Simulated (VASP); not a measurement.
# Si4N (Immm) in VASP: further runs, part 2 of 2

VASP 6.6.1. The steps go on from the part before.

### Step 4. Relaxation of cell and atoms, PBE

Contents of INCAR:

```
SYSTEM = Si4N
PREC = Accurate
ENCUT = 600
EDIFF = 1E-6
ISMEAR = 0
SIGMA = 0.1
LREAL = .False.
LASPH = .True.
NELM = 60
ALGO = Normal
ISIF = 3
LWAVE = .False.
LCHARG = .False.
GGA = PE
IBRION = 2
NSW = 90
EDIFFG = -0.04
```

Contents of KPOINTS:

```
Automatic mesh
0
Gamma
  6 6 6
  0 0 0
```

Contents of POSCAR:

```
Si4N
1.0
   -2.0848538000      2.7737403400      2.8816808700
    2.0848538000     -2.7737403400      2.8816808700
    2.0848538000      2.7737403400     -2.8816808700
Si N
4 1
Direct
    0.2224495900      0.2224495900      0.0000000000
    0.7775504100      0.7775504100      0.0000000000
    0.3614564700      0.8614564700      0.5000000000
    0.6385435300      0.1385435300      0.5000000000
    0.5000000000      0.5000000000      0.0000000000
```

Launch:

```
cat potpaw_PBE.64/Si/POTCAR potpaw_PBE.64/N/POTCAR > POTCAR
mpirun -np 1 vasp_std > vasp.out
```

Run time: 19 min. Hardware: 1 thread of Intel Xeon Platinum 8488C (Sapphire Rapids), shared host; peak memory 0.23 GiB.

Results (log left out):

```
Free energy                           : -28.2232 eV
Relaxed volume                        : 17.32 Å³/atom
Relaxed cell                          : a = 5.070 Å, b = 5.070 Å, c = 5.070 Å, α = 120.27°, β = 126.49°, γ = 84.33°
Space group after relaxing (to 0.1 Å) : Immm (No. 71)
Energy gained by relaxing             : 1989.1 meV/atom
Ionic steps                           : 39
Pressure after relaxing               : 0.1 GPa
Largest force after relaxing          : 0.025 eV/Å
Band gap on the k mesh                : zero (an odd number of electrons rules out a gap without spin polarisation)
```

Forces on the atoms (eV/Å):
```
Si   0.000  0.000  0.003
Si   0.000  0.000 -0.003
Si   0.000  0.000 -0.025
Si   0.000  0.000  0.025
N    0.000  0.000  0.000
```

Stress tensor (GPa, compression positive):
```
 0.26  0.00  0.00
 0.00  0.16  0.00
 0.00  0.00 -0.17
```

The path:
| step | energy change (eV) | largest force (eV/Å) | pressure (GPa) | volume (Å³) |
| --- | --- | --- | --- | --- |
| 1 | 0.0000 | 31.6826 | 70.47 | 66.66 |
| 2 | 0.3548 | 11.1295 | -6.13 | 130.65 |
| 3 | -2.7848 | 1.4440 | -11.81 | 118.58 |
| 4 | -3.2949 | 1.7113 | -12.26 | 114.29 |
| 5 | -4.4669 | 2.3151 | -9.83 | 99.32 |
| 6 | -6.0919 | 2.0677 | -1.37 | 82.45 |
| 7 | -6.8460 | 1.4002 | 8.23 | 74.42 |
| 8 | -7.0707 | 1.9069 | 16.91 | 70.50 |
| 9 | -7.0697 | 1.9025 | 22.14 | 68.75 |
| 10 | -7.0819 | 1.9385 | 19.17 | 69.71 |
| 11 | -8.5712 | 2.4504 | -11.01 | 85.84 |
| 12 | -8.7002 | 1.9799 | -6.06 | 80.67 |
| 13 | -8.7039 | 2.0802 | -7.05 | 81.54 |
| 14 | -9.0493 | 1.0123 | 2.92 | 77.01 |
| 15 | -9.1014 | 0.5269 | -0.41 | 78.12 |
| 16 | -9.1810 | 0.4385 | 0.02 | 77.38 |
| 17 | -9.2251 | 0.3649 | 0.93 | 76.39 |
| 18 | -9.2258 | 0.4049 | 1.14 | 76.21 |
| 19 | -9.2879 | 0.3870 | 1.00 | 76.87 |
| 20 | -9.4026 | 0.3761 | 1.84 | 78.76 |
| 21 | -9.4084 | 0.3066 | 2.48 | 79.47 |
| 22 | -9.4360 | 0.2043 | 1.90 | 80.42 |
| 23 | -9.4941 | 0.3042 | 0.42 | 83.26 |
| 24 | -9.4071 | 1.7729 | -1.45 | 89.03 |
| 25 | -9.5032 | 0.5729 | 0.12 | 84.57 |
| 26 | -9.5704 | 0.4908 | -1.06 | 85.69 |
| 27 | -9.7396 | 0.9184 | -3.66 | 88.87 |
| 28 | -9.6734 | 1.3736 | -7.89 | 94.52 |
| 29 | -9.8047 | 1.0256 | -5.05 | 90.67 |
| 30 | -9.8784 | 0.6739 | -4.08 | 90.22 |
| 31 | -9.9143 | 0.2710 | -2.91 | 89.75 |
| 32 | -9.9200 | 0.2291 | -2.39 | 89.52 |
| 33 | -9.9213 | 0.2062 | -2.05 | 89.38 |
| 34 | -9.9314 | 0.1893 | -1.44 | 88.65 |
| 35 | -9.9439 | 0.1726 | 0.29 | 86.74 |
| 36 | -9.9439 | 0.1798 | 0.42 | 86.60 |
| 37 | -9.9454 | 0.0245 | 0.13 | 86.51 |
| 38 | -9.9454 | 0.0318 | 0.16 | 86.52 |
| 39 | -9.9457 | 0.0253 | 0.08 | 86.60 |

Final structure:
```cif
data_structure
_symmetry_space_group_name_H-M 'P 1'
_symmetry_Int_Tables_number 1
_cell_length_a 5.0698
_cell_length_b 5.0698
_cell_length_c 5.0698
_cell_angle_alpha 120.273
_cell_angle_beta 126.488
_cell_angle_gamma 84.331
_cell_volume 86.60
loop_
_atom_site_label
_atom_site_type_symbol
_atom_site_fract_x
_atom_site_fract_y
_atom_site_fract_z
_atom_site_occupancy
Si1 Si 0.27526 0.27526 0.00000 1
Si2 Si 0.72474 0.72474 0.00000 1
Si3 Si 0.34250 0.84250 0.50000 1
Si4 Si 0.65750 0.15750 0.50000 1
N1 N 0.50000 0.50000 0.00000 1
```

Levels at points of the mesh, in eV from the Fermi level:
| k point | band 9 | band 10 | band 11 | band 12 | band 13 | band 14 |
| --- | --- | --- | --- | --- | --- | --- |
| (0.00, 0.00, 0.00) | -3.15 | -1.87 | -1.57 | 1.48 | 2.14 | 3.45 |
| (0.50, 0.00, 0.00) | -2.59 | -1.73 | -0.08 | 3.34 | 3.47 | 3.93 |
| (0.00, 0.50, 0.00) | -2.21 | -1.16 | -0.88 | -0.34 | 1.86 | 2.30 |
| (0.50, 0.50, 0.00) | -1.27 | -0.73 | 1.78 | 1.90 | 3.08 | 3.11 |
| (0.50, 0.50, 0.50) | -1.08 | -0.60 | -0.58 | -0.17 | 2.44 | 3.68 |

Caveat: the volume moved by over 15 % at a fixed basis, so the end points are rough; an odd number of electrons without spin polarisation forces a metal; a magnetic or distorted state may lie lower.

### Step 5. Single point, PBE, collinear spin, ferromagnetic start

Contents of INCAR:

```
PREC = Accurate
ENCUT = 520
EDIFF = 1E-7
ISMEAR = 0
SIGMA = 0.1
LREAL = F
LASPH = T
NELM = 150
ALGO = Normal
ISIF = 2
LWAVE = F
LCHARG = F
ISPIN = 2
MAGMOM = 0 0 0 0 1
LORBIT = 11
GGA = PE
NBANDS = 22
```

Contents of KPOINTS:

```
Automatic mesh
0
Gamma
  6 6 6
```

POSCAR is that of step 4.

Launch:

```
cat potpaw_PBE.64/Si/POTCAR potpaw_PBE.64/N/POTCAR > POTCAR
mpirun -np 1 vasp_std > vasp.out
```

It took 2.4 min on 1 thread of Intel Xeon Platinum 8488C (Sapphire Rapids), shared host; peak memory 0.28 GiB.

The run converged. Its results:

| Item | Value |
| --- | --- |
| Free energy | -18.2757 eV |
| Pressure | 70.5 GPa |
| Largest force | 31.683 eV/Å |
| Net moment | 0.00 μB per cell |
| Valence electrons inside the program's atomic spheres | Si 1.75, 2.10 (each value once); N 3.97 |

Forces in eV/Å, atoms in the order of the input:
```
Si    0.000   0.000  -5.618
Si    0.000   0.000   5.618
Si    0.000   0.000 -31.683
Si    0.000   0.000  31.683
N     0.000   0.000   0.000
```

Stress tensor (GPa, compression positive):
```
 44.85   0.00   0.00
  0.00  -2.79   0.00
  0.00   0.00 169.39
```

Levels at points of the mesh, in eV from the Fermi level:
Spin up:
```
           k point  band 8  band 9  band 10  band 11  band 12  band 13
(0.00, 0.00, 0.00)   -3.49   -3.48    -2.48    -0.33     0.33     0.42
(0.50, 0.00, 0.00)   -3.44   -3.16    -0.90    -0.07     1.18     1.99
(0.00, 0.50, 0.00)   -3.33   -2.50    -2.06     0.20     1.07     2.80
(0.50, 0.50, 0.00)   -2.47   -2.24    -1.61    -0.26     1.10     1.50
(0.50, 0.50, 0.50)   -1.58   -1.44    -0.55    -0.13     2.82     4.16
```
Spin down:
| k point | band 6 | band 7 | band 8 | band 9 | band 10 | band 11 | band 12 | band 13 | band 14 | band 15 |
| --- | --- | --- | --- | --- | --- | --- | --- | --- | --- | --- |
| (0.00, 0.00, 0.00) | -5.21 | -3.81 | -3.49 | -3.48 | -2.48 | -0.33 | 0.33 | 0.42 | 2.12 | 4.74 |
| (0.50, 0.00, 0.00) | -5.10 | -4.50 | -3.44 | -3.16 | -0.90 | -0.07 | 1.18 | 1.99 | 3.98 | 4.76 |
| (0.00, 0.50, 0.00) | -5.59 | -5.14 | -3.33 | -2.50 | -2.06 | 0.20 | 1.07 | 2.80 | 3.18 | 3.37 |
| (0.50, 0.50, 0.00) | -6.08 | -3.00 | -2.47 | -2.24 | -1.61 | -0.26 | 1.10 | 1.50 | 3.06 | 3.89 |
| (0.50, 0.50, 0.50) | -7.62 | -4.65 | -1.58 | -1.44 | -0.55 | -0.13 | 2.82 | 4.16 | 4.52 | 4.62 |

Caveat: the stress differs along the axes, from -3 to 169 GPa; forces of over 1 eV/Å act on the atoms, so gaps and moduli don't describe the material at rest.

### Step 6. Overview

```tsv
task	spin	cell	cutoff (eV)	gap on the mesh (eV)	pressure (GPa)	largest force (eV/Å)
single point	off	a = 4.510 Å, angles 124.9, 104.1, 100.6°, 5 atoms, atomic positions A	520	none	70.5	31.68
single point	off	a = 5.090 Å, angles 120.3, 126.7, 84.1°, 5 atoms, atomic positions B	520	none	-0.1	0.04
relaxation of cell and atoms	off	relaxed from a = 4.510 Å, angles 124.9, 104.1, 100.6°, 5 atoms, atomic positions A	600	none	0.1	0.03
single point	collinear, ferromagnetic start	a = 4.510 Å, angles 124.9, 104.1, 100.6°, 5 atoms, atomic positions A	520	none	70.5	31.68
```

Alike in all rows: level PBE; potentials or basis VASP PAW PBE potentials, release 64 (Si, N); k mesh 6 × 6 × 6; smearing gaussian 0.1 eV.

Caveats: an odd number of electrons without spin polarisation forces a metal (at least some runs); a magnetic or distorted state may lie lower (at least some runs); the stress differs along the axes, from -3 to 169 GPa (at least some runs); the volume moved by over 15 % at a fixed basis, so the end points are rough (at least some runs); forces of over 1 eV/Å act on the atoms, so gaps and moduli don't describe the material at rest (at least some runs).

Absolute energies hang on the potentials; compare differences alone.
